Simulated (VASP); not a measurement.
# ZrN in VASP: single point with PBE+D3(BJ)

Aim: the single point of ZrN with PBE+D3(BJ).

All numbers are computed with VASP 6.6.1; they aren't measurements. Logs are shortened: lines on timing, memory, paths and dates and some standing lists are left out, and cuts for length are marked.

## 1. The cell of the first run

The cell holds a slab with vacuum, 8 atoms: a = 3.224 Å, b = 3.224 Å, c = 25.620 Å, α = 90.00°, β = 90.00°, γ = 90.00°.

## 2. Single point, PBE+D3(BJ)

Input file INCAR:

```
ALGO     = Normal         # electronic algorithm
DIPOL    = 0.5 0.5 0.366
EDIFF    = 1E-6           # SCF threshold, eV
ENCUT    = 520            # plane-wave cutoff, eV
GGA      = PE             # functional
GGA_COMPAT= False        
IDIPOL   = 3            
ISIF     = 2              # what is computed and relaxed
ISMEAR   = 1              # smearing method
IVDW     = 12             # dispersion correction
LASPH    = True           # aspherical terms in the spheres
LCHARG   = False          # write CHGCAR
LDIPOL   = True         
LREAL    = False          # projectors in reciprocal space
LWAVE    = False          # write WAVECAR
NBANDS   = 44             # bands
NELM     = 120            # most SCF steps
NELMDL   = -8           
PREC     = Accurate       # precision mode
SIGMA    = 0.1            # smearing width, eV
```

Input file KPOINTS:

```
k-points
0
Gamma
  10 10 1
```

Input file POSCAR:

```
ZrN
1.0
    3.2239770327      0.0000000000      0.0000000000
    0.0000000000      3.2239770327      0.0000000000
    0.0000000000      0.0000000000     25.6199689989
Zr N
4 4
Direct
    0.0000000000      0.0000000000      0.2341923209
    0.5000000000      0.5000000000      0.3218429288
    0.0000000000      0.0000000000      0.4107733155
    0.5000000000      0.5000000000      0.5027159355
    0.5000000000      0.5000000000      0.2341923209
    0.0000000000      0.0000000000      0.3194303789
    0.5000000000      0.5000000000      0.4122399594
    0.0000000000      0.0000000000      0.4959339699
```

Potentials or basis: VASP PAW PBE potentials, release 64 (Zr_sv, N).

On the command line:

```sh
$ cat potpaw_PBE.64/Zr_sv/POTCAR potpaw_PBE.64/N/POTCAR > POTCAR
$ mpirun -np 1 vasp_std > vasp.out
```

OUTCAR:

```text
EDIFF = 1E-6
   ENCUT = 520
   GGA = PE
   ISIF = 2
   ISMEAR = 1
   IVDW = 12
   LASPH = True
   LREAL = False
   NELM = 120
   NELMDL = -8
   PREC = Accurate
 IVDW          = 12

 ion  position               nearest neighbor table
   1  0.000  0.000  0.234-   6 2.18   5 2.28   5 2.28   5 2.28   5 2.28   2 3.20   2 3.20   2 3.20
                             2 3.20
   2  0.500  0.500  0.322-   5 2.25   6 2.28   6 2.28   6 2.28   6 2.28   7 2.32   1 3.20   1 3.20
                             1 3.20   1 3.20   3 3.22   3 3.22   3 3.22   3 3.22
   3  0.000  0.000  0.411-   8 2.18   7 2.28   7 2.28   7 2.28   7 2.28   6 2.34   2 3.22   2 3.22
                             2 3.22   2 3.22   4 3.28   4 3.28   4 3.28   4 3.28
   4  0.500  0.500  0.503-   8 2.29   8 2.29   8 2.29   8 2.29   7 2.32   3 3.28   3 3.28   3 3.28
                             3 3.28
   5  0.500  0.500  0.234-   2 2.25   1 2.28   1 2.28   1 2.28   1 2.28
   6  0.000  0.000  0.319-   1 2.18   2 2.28   2 2.28   2 2.28   2 2.28   3 2.34
   7  0.500  0.500  0.412-   3 2.28   3 2.28   3 2.28   3 2.28   2 2.32   4 2.32
   8  0.000  0.000  0.496-   3 2.18   4 2.29   4 2.29   4 2.29   4 2.29

  LATTYP: Found a simple tetragonal cell.
 ALAT       =     3.2239770327
 C/A-ratio  =     7.9466971194

  Lattice vectors:

 A1 = (   3.2239770327,   0.0000000000,   0.0000000000)
 A2 = (   0.0000000000,   3.2239770327,   0.0000000000)
 A3 = (   0.0000000000,   0.0000000000,  25.6199689989)

Analysis of symmetry for initial positions (statically):
=====================================================================
 Subroutine PRICEL returns:
 Original cell was already a primitive cell.

 Routine SETGRP: Setting up the symmetry group for a
 simple tetragonal supercell.

 Subroutine GETGRP returns: Found  8 space group operations
 (whereof  8 operations were pure point group operations)
 out of a pool of 16 trial point group operations.

The static configuration has the point symmetry C_4v.

Analysis of symmetry for dynamics (positions and initial velocities):
=====================================================================
 Subroutine PRICEL returns:
 Original cell was already a primitive cell.

 Routine SETGRP: Setting up the symmetry group for a
 simple tetragonal supercell.

 Subroutine GETGRP returns: Found  8 space group operations
 (whereof  8 operations were pure point group operations)
 out of a pool of 16 trial point group operations.

The dynamic configuration has the point symmetry C_4v.

 Subroutine INISYM returns: Found  8 space group operations
 (whereof  8 operations are pure point group operations),
 and found     1 'primitive' translations

----------------------------------------------------------------------------------------

                                     Primitive cell

  volume of cell :     266.2947

  direct lattice vectors                    reciprocal lattice vectors
     3.223977033  0.000000000  0.000000000     0.310175907  0.000000000  0.000000000
     0.000000000  3.223977033  0.000000000     0.000000000  0.310175907  0.000000000
     0.000000000  0.000000000 25.619968999     0.000000000  0.000000000  0.039032053

  length of vectors
     3.223977033  3.223977033 25.619968999     0.310175907  0.310175907  0.039032053

  position of ions in fractional coordinates (direct lattice)
     0.000000000  0.000000000  0.234192321
     0.500000000  0.500000000  0.321842929
     0.000000000  0.000000000  0.410773316
     0.500000000  0.500000000  0.502715935
     0.500000000  0.500000000  0.234192321
     0.000000000  0.000000000  0.319430379
     0.500000000  0.500000000  0.412239959
     0.000000000  0.000000000  0.495933970

  ion indices of the primitive-cell ions
   primitive index   ion index
                 1           1
                 2           2
                 3           3
                 4           4
                 5           5
                 6           6
                 7           7
                 8           8

----------------------------------------------------------------------------------------

 KPOINTS: k-points

Automatic generation of k-mesh.
 Grid dimensions read from file:
 generate k-points for:   10   10    1

 Generating k-lattice:

  Cartesian coordinates                     Fractional coordinates (reciprocal lattice)
     0.031017591  0.000000000  0.000000000     0.100000000  0.000000000  0.000000000
     0.000000000  0.031017591  0.000000000     0.000000000  0.100000000  0.000000000
     0.000000000  0.000000000  0.039032053     0.000000000  0.000000000  1.000000000

  Length of vectors
     0.031017591  0.031017591  0.039032053

  Shift w.r.t. Gamma in fractional coordinates (k-lattice)
     0.000000000  0.000000000  0.000000000

 Subroutine IBZKPT returns following result:
 ===========================================

 Found     21 irreducible k-points:

 Following reciprocal coordinates:
            Coordinates               Weight
  0.000000  0.000000  0.000000      1.000000
  0.100000  0.000000  0.000000      4.000000
  0.200000  0.000000  0.000000      4.000000
  0.300000  0.000000  0.000000      4.000000
  0.400000  0.000000  0.000000      4.000000
  0.500000  0.000000  0.000000      2.000000
[... 13 lines left out ...]
  0.500000  0.400000  0.000000      4.000000
  0.500000  0.500000  0.000000      1.000000
   k-points           NKPTS =     21   k-points in BZ     NKDIM =     21   number of bands    NBANDS=     44
   number of dos      NEDOS =    301   number of ions     NIONS =      8
   total plane-waves  NPLWV = 110592
   dimension x,y,z NGX =    24 NGY =   24 NGZ =  192
   dimension x,y,z NGXF=    48 NGYF=   48 NGZF=  384
   ions per type =               4   4
   NGX,Y,Z   is equivalent  to a cutoff of  12.38, 12.38, 12.46 a.u.
   NGXF,Y,Z  is equivalent  to a cutoff of  24.75, 24.75, 24.92 a.u.
 SYSTEM =  unknown system
   PREC   = accura    normal or accurate (medium, high low for compatibility)
   ISTART =      0    job   : 0-new  1-cont  2-samecut
   ICHARG =      2    charge: 1-file 2-atom 10-const
   ISPIN  =      1    spin polarized calculation?
   LNONCOLLINEAR =      F non collinear calculations
   LSORBIT =      F    spin-orbit coupling
   LASPH  =      T    aspherical Exc in radial PAW
   ENCUT  =  520.0 eV  38.22 Ry    6.18 a.u.   5.99  5.99 47.64*2*pi/ulx,y,z
   NELM   =    120;   NELMIN=  2; NELMDL= -8     # of ELM steps
   EDIFF  = 0.1E-05   stopping-criterion for ELM
   LREAL  =      F    real-space projection
   EDIFFG = 0.1E-04   stopping-criterion for IOM
   NSW    =      0    number of steps for IOM
   IBRION =     -1    ionic relax: 0-MD 1-quasi-New 2-CG
   NFREE  =      0    steps in history (QN), initial steepest desc. (CG)
   ISIF   =      2    stress and relaxation
   ISYM   =      2    0-nonsym 1-usesym 2-fastsym
   POTIM  = 0.5000    time-step for ionic-motion
   TEBEG  =    0.0;   TEEND  =   0.0 temperature during run
   PSTRESS=    0.0 pullay stress
   NELECT =      68.0000    total number of electrons
   NUPDOWN=      -1.0000    fix difference up-down
   EMIN   =  10.00;   EMAX   =-10.00  energy-range for DOS
   EFERMI =   0.00;   METHOD = LEGACY
   ISMEAR =     1;   SIGMA  =   0.10  broadening in eV -4-tet -1-fermi 0-gaus
   EFERMI_NEDOS =   21; number of points for ismear=-14 and -15
   IALGO  =     38    algorithm
   IMIX   =      4    mixing-type and parameters
     AMIX     =   0.40;   BMIX     =  1.00
     AMIX_MAG =   1.60;   BMIX_MAG =  1.00
  volume/ion in A,a.u.               =      33.29       224.63
  Fermi-wavevector in a.u.,A,eV,Ry     =   1.038621  1.962709 14.677053  1.078733
  Thomas-Fermi vector in A             =   2.173113
   LORBIT       =      0    0 simple, 1 ext, 2 COOP (PROOUT), +10 PAW based schemes
   GGA     = PE    functional components
   LHFCALC =     F    Hartree Fock is set to
   AEXX    =    0.0000 exact exchange contribution
   IVDW    =    12    specifies the selected vdW correction
   LEPSILON=     F    determine dielectric tensor
   LRPA    =     F    only Hartree local field effects (RPA)
 non-spin polarized calculation
 Methfessel and Paxton  Order N= 1 SIGMA  =   0.10
  energy-cutoff  :      520.00
  volume of cell :      266.29
 maximum number of plane-waves:      7244
 NGX is ok and might be reduce to    24
   NGX = 11   NGY = 11   NGZ = 95

 dipolmoment           0.000000      0.000000     -0.018286 electrons x Angstroem

 number of electron      67.9999995 magnetization

 dipolmoment           0.000000      0.000000      0.043032 electrons x Angstroem

 Free energy of the ion-electron system (eV)
  ---------------------------------------------------
  ext. energy  EPLUGINS =         0.00000000
  ---------------------------------------------------
  free energy    TOTEN  =       -79.19987477 eV

  energy without entropy =      -79.19765421  energy(sigma->0) =      -79.19913458

 E-fermi :   2.7358     XC(G=0):  -5.3871

 val. band max:        2.7267399615   @ k =   0.4000   0.4000   0.0000
 cond. band min:       2.7506867752   @ k =   0.3000   0.0000   0.0000
 fundamental gap:      0.0239468137
 Fermi energy:         2.7358415537

 k-point     1 :       0.0000    0.0000    0.0000
  band No.  band energies     occupation
      1     -47.1756      2.00000
      2     -47.0387      2.00000
      3     -46.7893      2.00000
      4     -46.6909      2.00000
      5     -25.5510      2.00000
      6     -25.4723      2.00000
[... 36 lines left out ...]
     43       4.4890     -0.00000
     44       4.8425      0.00000

 k-point     2 :       0.1000    0.0000    0.0000
  band No.  band energies     occupation
      1     -47.1706      2.00000
      2     -47.0330      2.00000
      3     -46.7828      2.00000
      4     -46.6889      2.00000
      5     -25.5377      2.00000
      6     -25.4756      2.00000
[... 885 lines left out ...]
 k-point    21 :       0.5000    0.5000    0.0000
  band No.  band energies     occupation
      1     -47.0768      2.00000
      2     -46.9316      2.00000
      3     -46.6490      2.00000
      4     -46.6431      2.00000
      5     -25.4655      2.00000
      6     -25.4655      2.00000
[... 36 lines left out ...]
     43       7.1717      0.00000
     44       7.2747      0.00000

------------------------ aborting loop because EDIFF is reached ----------------------------------------

 vacuum level on the upper side and lower side of the slab       (xc-potential included)         0.147        -0.583

 Edisp (eV)   -2.56420

 E8    (eV) :    -1.2013

  FORCE on cell =-STRESS in cart. coord.  units (eV):
  Direction    XX          YY          ZZ          XY          YZ          ZX
  --------------------------------------------------------------------------------------
  -------------------------------------------------------------------------------------
  Total      -4.85427    -4.85427    -0.59004     0.00000     0.00000     0.00000
  in kB     -29.20602   -29.20602    -3.55004     0.00000     0.00000     0.00000
  external pressure =      -20.65 kB  Pullay stress =        0.00 kB

 VOLUME and BASIS-vectors are now :
 -----------------------------------------------------------------------------
  energy-cutoff  :      520.00
  volume of cell :      266.29
      direct lattice vectors                 reciprocal lattice vectors
     3.223977033  0.000000000  0.000000000     0.310175907  0.000000000  0.000000000
     0.000000000  3.223977033  0.000000000     0.000000000  0.310175907  0.000000000
     0.000000000  0.000000000 25.619968999     0.000000000  0.000000000  0.039032053

 POSITION                                       TOTAL-FORCE (eV/Angst)
 -----------------------------------------------------------------------------------
      0.00000      0.00000      6.00000        -0.000000     -0.000000      0.918826
      1.61199      1.61199      8.24561        -0.000000     -0.000000      0.232084
      0.00000      0.00000     10.52400         0.000000     -0.000000     -0.310002
      1.61199      1.61199     12.87957         0.000000      0.000000     -2.176692
      1.61199      1.61199      6.00000         0.000000     -0.000000     -1.057671
      0.00000      0.00000      8.18380         0.000000     -0.000000     -0.162722
      1.61199      1.61199     10.56157         0.000000      0.000000      0.660386
      0.00000      0.00000     12.70581         0.000000     -0.000000      1.895791
 -----------------------------------------------------------------------------------
    total drift:                                0.000000     -0.000000     -0.000366

  FREE ENERGIE OF THE ION-ELECTRON SYSTEM (eV)
  ---------------------------------------------------
  free  energy   TOTEN  =       -81.7640723229 eV

  energy  without entropy=      -81.7618517607  energy(sigma->0) =      -81.76333214

 vacuum level on the upper side and lower side of the slab         5.581         4.838
```

It took 8.2 min on 1 thread of Intel Xeon 8481C, shared host; peak memory 0.44 GiB.

What came out:

* Free energy: -81.7641 eV
* Largest force: 2.177 eV/Å
* Band gap on the k mesh: zero (bands 34 and 35 overlap by 2.75 eV)
* Dispersion energy per atom: -0.321 eV

Forces in eV/Å, atoms in the order of the input:
```
Zr   0.000  0.000  0.919
Zr   0.000  0.000  0.232
Zr   0.000  0.000 -0.310
Zr   0.000  0.000 -2.177
N    0.000  0.000 -1.058
N    0.000  0.000 -0.163
N    0.000  0.000  0.660
N    0.000  0.000  1.896
```

The gap in the log of VASP goes by the Fermi energy; the results here count the filled bands.